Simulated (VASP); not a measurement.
Input of a VASP 6.6.1 run:

Contents of INCAR:

```
SYSTEM = TaBiS3
  ALGO = Normal
  EDIFF = 1E-6
  ENCUT = 520
  GGA = PE
  ISIF = 2
  ISMEAR = 0
  ISPIN = 2
  LASPH = .TRUE.
  LCHARG = .TRUE.
  LELF = .TRUE.
  LMAXMIX = 4
  LORBIT = 11
  LREAL = .FALSE.
  LVHAR = .TRUE.
  LWAVE = .FALSE.
  MAGMOM = 1 1 0 0 0 0 0 0 0 0
  NBANDS = 59
  NELM = 150
  PREC = Accurate
  SIGMA = 0.1
```

The input KPOINTS:

```
k-points
0
G
  4 4 4
  0 0 0
```

The input POSCAR:

```
TaBiS3
1.0
    3.3535799300      1.9361902800      5.4763731000
   -3.3535799300      1.9361902800      5.4763731000
    0.0000000000     -3.8723805500      5.4763731000
Ta Bi S
2 2 6
Direct
    0.5000000000      0.5000000000      0.5000000000
    0.0000000000      0.0000000000      0.0000000000
    0.7500000000      0.7500000000      0.7500000000
    0.2500000000      0.2500000000      0.2500000000
    0.8397492200      0.2500000000      0.6602507800
    0.6602507800      0.8397492200      0.2500000000
    0.2500000000      0.6602507800      0.8397492200
    0.1602507800      0.7500000000      0.3397492200
    0.3397492200      0.1602507800      0.7500000000
    0.7500000000      0.3397492200      0.1602507800
```

Potentials or basis: VASP PAW PBE potentials, release 64 (Ta_pv, Bi_d, S).

Launch:

```sh
$ cat potpaw_PBE.64/Ta_pv/POTCAR potpaw_PBE.64/Bi_d/POTCAR potpaw_PBE.64/S/POTCAR > POTCAR
$ mpirun -np 1 vasp_std > vasp.out
```

(1) Estimate the largest force.

(2) Estimate the band gap on the k mesh.

(3) Estimate the pressure.

(4) Estimate the net moment.

Answers

(1) 0.004 eV/Å.

(2) zero (filled and empty bands overlap).

(3) 2.1 GPa.

(4) 0.01 μB per cell.

Caveat: spin-orbit coupling is left out, which moves the levels of the heavy elements.

Time and hardware: the PBE single point behind this (10 atoms in its input) took 12 min (wall time) on one MPI rank of Intel Xeon (Emerald Rapids). The host was shared with other jobs.
